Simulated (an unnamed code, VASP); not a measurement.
**Bi in VASP and in the unnamed code**

File INCAR:

```
SYSTEM = Bi
PREC = Accurate ; ENCUT = 520
EDIFF = 1E-7 ; ISMEAR = -1
SIGMA = 0.1 ; LREAL = .False.
LASPH = .True. ; NELM = 80
ALGO = Normal ; ISIF = 2
LWAVE = .False. ; LCHARG = .False.
GGA = CA ; NBANDS = 14
```

The input KPOINTS:

```
Automatic mesh
0
Gamma
  13 13 13
  0 0 0
```

Contents of POSCAR:

```
Bi
1.0
    0.0000000000      2.5478352954      2.5478352954
    2.5478352954      0.0000000000      2.5478352954
    2.5478352954      2.5478352954      0.0000000000
Bi
1
Direct
    0.0000000000      0.0000000000      0.0000000000
```

Input for the unnamed code:

```yaml
crystal:
  lattice:
    - [0.0, 2.5478352954, 2.5478352954]
    - [2.5478352954, 0.0, 2.5478352954]
    - [2.5478352954, 2.5478352954, 0.0]
  atoms:
    - { symbol: Bi, position: [0.0, 0.0, 0.0] }
hamiltonian:
  xc: lda
  pseudopotentials:
    kind: paw
    paw:
      Bi: "pseudopotentials/Bi.paw"
basis:
  ecutwfc: 420
  fft_grid_basis: typed
kpoints:
  mp_grid: { grid: [13, 13, 13], shift: [0, 0, 0] }
magnetization:
  spin_polarized: false
scf:
  occupations: { method: fermi_dirac, width: 0.1 }
  lower_state_search: "off"
output:
  stress: true
```

Alike in both runs: task single point; functional LDA; k mesh 13 × 13 × 13; occupations fermi-dirac, width 0.1 eV; no spin polarisation.

|  | VASP | unnamed code |
| --- | --- | --- |
| version | VASP 6.6.1 | unnamed code |
| potentials or method | VASP PAW LDA potentials, release 64 (Bi_d), cutoff 520 eV | plane waves (420 eV) with PAW, scalar-relativistic |
| valence electrons in the cell | 15 | 15 |

```tsv
	VASP	unnamed code	unnamed code less VASP
pressure (GPa)	-5.5	-5.5	-0.03
```

LDA's correlation is that of Perdew and Zunger in VASP and of Perdew and Wang (1992) in the unnamed code.

Neither program's run includes spin-orbit coupling.

Time and hardware:

|  | VASP | unnamed code |
| --- | --- | --- |
| wall time | not given | 0.59 s |
| run on | 1 core | 2 threads |
| processor | Intel Xeon Platinum 8488C (Sapphire Rapids) | AMD EPYC 9R45 (Zen 5) |
| launch command | `mpirun -np 1 vasp_std > vasp.out` | not recorded |

Each run was timed once on a host shared with other jobs, which can slow it. A time includes anything else that the run computed. The unnamed code was a development build. These times show the scale of the cost.
